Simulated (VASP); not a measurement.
# Ir in VASP: a series of runs

Runs on Ir. Level: PBEsol. Tasks: electric field gradients.

Program: VASP 6.6.1. These are calculated values, not measurements. Logs are shortened: lines on timing, memory, paths and dates and some standing lists are left out, and cuts for length are marked.

### 1 The cell of the first run

The structure is trigonal, space group R-3m (No. 166). The conventional cell has a = 2.756 Å, b = 2.756 Å, c = 6.451 Å, α = 90.00°, β = 90.00°, γ = 120.00°. Ir (site symmetry -3m) has 12 Ir at 2.67 to 2.76 Å within 3.5 Å.

### 2 Electric field gradients, PBEsol (equal xy, yz and zx shear strains of -3 %)

Contents of INCAR:

```
  ALGO = Normal
  EDIFF = 1E-8
  ENCUT = 400
  GGA = PS
  GGA_COMPAT = False
  ISIF = 2
  ISMEAR = -1
  LASPH = True
  LCHARG = False
  LEFG = True
  LREAL = False
  LWAVE = False
  NBANDS = 10
  NELM = 120
  PREC = Accurate
  SIGMA = 0.05
```

Contents of KPOINTS:

```
k-points
0
Gamma
  15 15 15
```

Contents of POSCAR:

```
Ir
1.0
   -0.0575910000      1.8909045000      1.8909045000
    1.8909045000     -0.0575910000      1.8909045000
    1.8909045000      1.8909045000     -0.0575910000
Ir
1
Direct
    0.0000000000      0.0000000000      0.0000000000
```

Potentials or basis: VASP PAW PBE potentials, release 64 (Ir).

Run with:

```bash
cat potpaw_PBE.64/Ir/POTCAR > POTCAR
mpirun -np 1 vasp_std > vasp.out
```

OUTCAR:

```text
EDIFF = 1E-8
   ENCUT = 400
   GGA = PS
   ISIF = 2
   ISMEAR = -1
   LASPH = True
   LREAL = False
   NELM = 120
   PREC = Accurate

 ion  position               nearest neighbor table
   1  0.000  0.000  0.000-

  LATTYP: Found a trigonal (rhomboedric) cell.
 ALAT       =     2.6747628642
 COS(alpha) =     0.4693254694

  Lattice vectors:

 A1 = (  -0.0575910000,   1.8909045000,   1.8909045000)
 A2 = (   1.8909045000,  -0.0575910000,   1.8909045000)
 A3 = (   1.8909045000,   1.8909045000,  -0.0575910000)

Analysis of symmetry for initial positions (statically):
=====================================================================
 Subroutine PRICEL returns:
 Original cell was already a primitive cell.

 Routine SETGRP: Setting up the symmetry group for a
 trigonal (rhombohedral) supercell.

 Subroutine GETGRP returns: Found 12 space group operations
 (whereof 12 operations were pure point group operations)
 out of a pool of 12 trial point group operations.

The static configuration has the point symmetry D_3d.

Analysis of symmetry for dynamics (positions and initial velocities):
=====================================================================
 Subroutine PRICEL returns:
 Original cell was already a primitive cell.

 Routine SETGRP: Setting up the symmetry group for a
 trigonal (rhombohedral) supercell.

 Subroutine GETGRP returns: Found 12 space group operations
 (whereof 12 operations were pure point group operations)
 out of a pool of 12 trial point group operations.

The dynamic configuration has the point symmetry D_3d.

 Subroutine INISYM returns: Found 12 space group operations
 (whereof 12 operations are pure point group operations),
 and found     1 'primitive' translations

----------------------------------------------------------------------------------------

                                     Primitive cell

  volume of cell :      14.1395

  direct lattice vectors                    reciprocal lattice vectors
    -0.057591000  1.890904500  1.890904500    -0.252640071  0.260576408  0.260576408
     1.890904500 -0.057591000  1.890904500     0.260576408 -0.252640071  0.260576408
     1.890904500  1.890904500 -0.057591000     0.260576408  0.260576408 -0.252640071

  length of vectors
     2.674762864  2.674762864  2.674762864     0.446796525  0.446796525  0.446796525

  position of ions in fractional coordinates (direct lattice)
     0.000000000  0.000000000  0.000000000

  ion indices of the primitive-cell ions
   primitive index   ion index
                 1           1

----------------------------------------------------------------------------------------

 KPOINTS: k-points

Automatic generation of k-mesh.
 Grid dimensions read from file:
 generate k-points for:   15   15   15

 Generating k-lattice:

  Cartesian coordinates                     Fractional coordinates (reciprocal lattice)
    -0.016842671  0.017371761  0.017371761     0.066666667 -0.000000000 -0.000000000
     0.017371761 -0.016842671  0.017371761    -0.000000000  0.066666667 -0.000000000
     0.017371761  0.017371761 -0.016842671    -0.000000000 -0.000000000  0.066666667

  Length of vectors
     0.029786435  0.029786435  0.029786435

  Shift w.r.t. Gamma in fractional coordinates (k-lattice)
     0.000000000  0.000000000  0.000000000

 Subroutine IBZKPT returns following result:
 ===========================================

 Found    344 irreducible k-points:

 Following reciprocal coordinates:
            Coordinates               Weight
  0.000000  0.000000  0.000000      1.000000
  0.066667  0.000000  0.000000      6.000000
  0.133333 -0.000000  0.000000      6.000000
  0.200000  0.000000  0.000000      6.000000
  0.266667 -0.000000  0.000000      6.000000
  0.333333  0.000000 -0.000000      6.000000
[... 16 lines left out ...]
  0.133333  0.133333 -0.000000      6.000000
  0.200000  0.133333  0.000000     12.000000
 [... further k-points ...]
   k-points           NKPTS =    344   k-points in BZ     NKDIM =    344   number of bands    NBANDS=     10
   number of dos      NEDOS =    301   number of ions     NIONS =      1
   total plane-waves  NPLWV =   5832
   dimension x,y,z NGX =    18 NGY =   18 NGZ =   18
   dimension x,y,z NGXF=    36 NGYF=   36 NGZF=   36
   ions per type =               1
   NGX,Y,Z   is equivalent  to a cutoff of  11.19, 11.19, 11.19 a.u.
   NGXF,Y,Z  is equivalent  to a cutoff of  22.38, 22.38, 22.38 a.u.
 SYSTEM =  unknown system
   PREC   = accura    normal or accurate (medium, high low for compatibility)
   ISTART =      0    job   : 0-new  1-cont  2-samecut
   ICHARG =      2    charge: 1-file 2-atom 10-const
   ISPIN  =      1    spin polarized calculation?
   LNONCOLLINEAR =      F non collinear calculations
   LSORBIT =      F    spin-orbit coupling
   LASPH  =      T    aspherical Exc in radial PAW
   ENCUT  =  400.0 eV  29.40 Ry    5.42 a.u.   4.36  4.36  4.36*2*pi/ulx,y,z
   NELM   =    120;   NELMIN=  2; NELMDL= -5     # of ELM steps
   EDIFF  = 0.1E-07   stopping-criterion for ELM
   LREAL  =      F    real-space projection
   EDIFFG = 0.1E-06   stopping-criterion for IOM
   NSW    =      0    number of steps for IOM
   IBRION =     -1    ionic relax: 0-MD 1-quasi-New 2-CG
   NFREE  =      0    steps in history (QN), initial steepest desc. (CG)
   ISIF   =      2    stress and relaxation
   ISYM   =      2    0-nonsym 1-usesym 2-fastsym
   POTIM  = 0.5000    time-step for ionic-motion
   TEBEG  =    0.0;   TEEND  =   0.0 temperature during run
   PSTRESS=    0.0 pullay stress
   NELECT =       9.0000    total number of electrons
   NUPDOWN=      -1.0000    fix difference up-down
   EMIN   =  10.00;   EMAX   =-10.00  energy-range for DOS
   EFERMI =   0.00;   METHOD = LEGACY
   ISMEAR =    -1;   SIGMA  =   0.05  broadening in eV -4-tet -1-fermi 0-gaus
   EFERMI_NEDOS =   21; number of points for ismear=-14 and -15
   IALGO  =     38    algorithm
   IMIX   =      4    mixing-type and parameters
     AMIX     =   0.40;   BMIX     =  1.00
     AMIX_MAG =   1.60;   BMIX_MAG =  1.00
  volume/ion in A,a.u.               =      14.14        95.42
  Fermi-wavevector in a.u.,A,eV,Ry     =   1.408243  2.661194 26.982383  1.983149
  Thomas-Fermi vector in A             =   2.530421
   LORBIT       =      0    0 simple, 1 ext, 2 COOP (PROOUT), +10 PAW based schemes
   GGA     = PS    functional components
   LHFCALC =     F    Hartree Fock is set to
   AEXX    =    0.0000 exact exchange contribution
   IVDW    =     0    specifies the selected vdW correction
   LEPSILON=     F    determine dielectric tensor
   LRPA    =     F    only Hartree local field effects (RPA)
 non-spin polarized calculation
  energy-cutoff  :      400.00
  volume of cell :       14.14
 maximum number of plane-waves:       271
 NGX is ok and might be reduce to    18

 number of electron       9.0000000 magnetization

 Free energy of the ion-electron system (eV)
  ---------------------------------------------------
  ext. energy  EPLUGINS =         0.00000000
  ---------------------------------------------------
  free energy    TOTEN  =        -9.79605786 eV

  energy without entropy =       -9.78903531  energy(sigma->0) =       -9.79254659

 E-fermi :  10.2882     XC(G=0): -14.1032

 val. band max:       10.2759850537   @ k =   0.4667   0.1333   0.0667
 cond. band min:      10.2921550056   @ k =  -0.4000   0.2000   0.2000
 fundamental gap:      0.0161699519
 Fermi energy:        10.2881731049

 k-point     1 :       0.0000    0.0000    0.0000
  band No.  band energies     occupation
      1      -0.9394      2.00000
      2       6.0758      2.00000
      3       6.0758      2.00000
      4       6.8311      2.00000
      5       9.1064      2.00000
      6       9.1064      2.00000
      7      24.5505      0.00000
      8      29.6881      0.00000
      9      29.6881      0.00000
     10      31.1891      0.00000

 k-point     2 :       0.0667    0.0000    0.0000
  band No.  band energies     occupation
      1      -0.7467      2.00000
      2       6.0140      2.00000
      3       6.1401      2.00000
      4       6.8883      2.00000
      5       9.0578      2.00000
      6       9.0619      2.00000
      7      24.8762      0.00000
      8      28.8386      0.00000
      9      30.0241      0.00000
     10      31.3775      0.00000
[... 274 lines left out ...]
 k-point    24 :       0.2000    0.1333    0.0000
  band No.  band energies     occupation
      1       0.7082      2.00000
      2       5.2572      2.00000
      3       6.8771      2.00000
      4       7.4936      2.00000
      5       8.0526      2.00000
      6       9.5650      2.00000
      7      27.1185      0.00000
      8      27.3079      0.00000
      9      30.5918      0.00000
     10      30.9517      0.00000

 [... further k-points ...]

------------------------ aborting loop because EDIFF is reached ----------------------------------------

  FORCE on cell =-STRESS in cart. coord.  units (eV):
  Direction    XX          YY          ZZ          XY          YZ          ZX
  --------------------------------------------------------------------------------------
  -------------------------------------------------------------------------------------
  Total       -0.0397611     -0.0397611     -0.0397611      0.7268175      0.7268175      0.7268175
  in kB       -4.5054131     -4.5054131     -4.5054131     82.3572864     82.3572864     82.3572864
  external PRESSURE =      -4.5054131 kB  Pullay stress =       0.0000000 kB

 VOLUME and BASIS-vectors are now :
 -----------------------------------------------------------------------------
  energy-cutoff  :      400.00
  volume of cell :       14.14
      direct lattice vectors                 reciprocal lattice vectors
    -0.057591000  1.890904500  1.890904500    -0.252640071  0.260576408  0.260576408
     1.890904500 -0.057591000  1.890904500     0.260576408 -0.252640071  0.260576408
     1.890904500  1.890904500 -0.057591000     0.260576408  0.260576408 -0.252640071

 POSITION                                       TOTAL-FORCE (eV/Angst)
 -----------------------------------------------------------------------------------
      0.00000      0.00000      0.00000         0.000000      0.000000      0.000000
 -----------------------------------------------------------------------------------
    total drift:                                0.000000     -0.000000     -0.000000

  FREE ENERGIE OF THE ION-ELECTRON SYSTEM (eV)
  ---------------------------------------------------
  free  energy   TOTEN  =        -9.7960578649 eV

  energy  without entropy=       -9.7890353124  energy(sigma->0) =       -9.79254659

 Electric field gradients (V/A^2)
---------------------------------------------------------------------
 ion       V_xx      V_yy      V_zz      V_xy      V_xz      V_yz
---------------------------------------------------------------------
   1      -0.000    -0.000     0.000   -35.821   -35.821   -35.821
---------------------------------------------------------------------

 Electric field gradients after diagonalization (V/A^2)
 (convention: |V_zz| > |V_xx| > |V_yy|)
----------------------------------------------------------------------
 ion       V_xx      V_yy      V_zz     asymmetry (V_yy - V_xx)/ V_zz
----------------------------------------------------------------------
   1      35.821    35.821   -71.642       0.000
----------------------------------------------------------------------

           NMR quadrupolar parameters

 Cq : quadrupolar parameter    Cq=e*Q*V_zz/h
 eta: asymmetry parameters     (V_yy - V_xx)/ V_zz
 Q  : nuclear electric quadrupole moment in mb (millibarn)
----------------------------------------------------------------------
 ion       Cq(MHz)       eta       Q (mb)
----------------------------------------------------------------------
   1      -0.173       0.000       1.000
----------------------------------------------------------------------
```

It took 40 s on 1 thread of Intel Xeon (Emerald Rapids), shared host; peak memory 0.15 GiB.

What came out:

```yaml
Free_energy: -9.7961 eV
Pressure: -0.5 GPa
Band_gap_on_the_k_mesh: zero (an odd number of electrons rules out a gap without spin polarisation)
Largest_electric_field_gradient_by_atom: Ir -71.6 V/Å²
```

Stress tensor (GPa, compression positive):
```
-0.45  8.24  8.24
 8.24 -0.45  8.24
 8.24  8.24 -0.45
```

Levels at points of the mesh, in eV from the Fermi level:
```tsv
k point	band 1	band 2	band 3	band 4	band 5	band 6	band 7	band 8	band 9
(0.00, 0.00, 0.00)	-11.23	-4.21	-4.21	-3.46	-1.18	-1.18	14.26	19.40	19.40
```

Electric field gradients, principal values (V/Å²):
```
atom   least  middle  greatest (by size)
1 Ir  35.821  35.821             -71.642
```

Caveat: the cell differs from its parent crystal (equal xy, yz and zx shear strains of -3 %); without QUAD_EFG the Cq values of the log hold for a quadrupole moment of 1 mb, not for the nuclei; the PAW data sets were made with another functional, which shifts forces and pressure a little; spin-orbit coupling is left out, which moves the levels of the heavy elements.

[end of part 1 of 3]
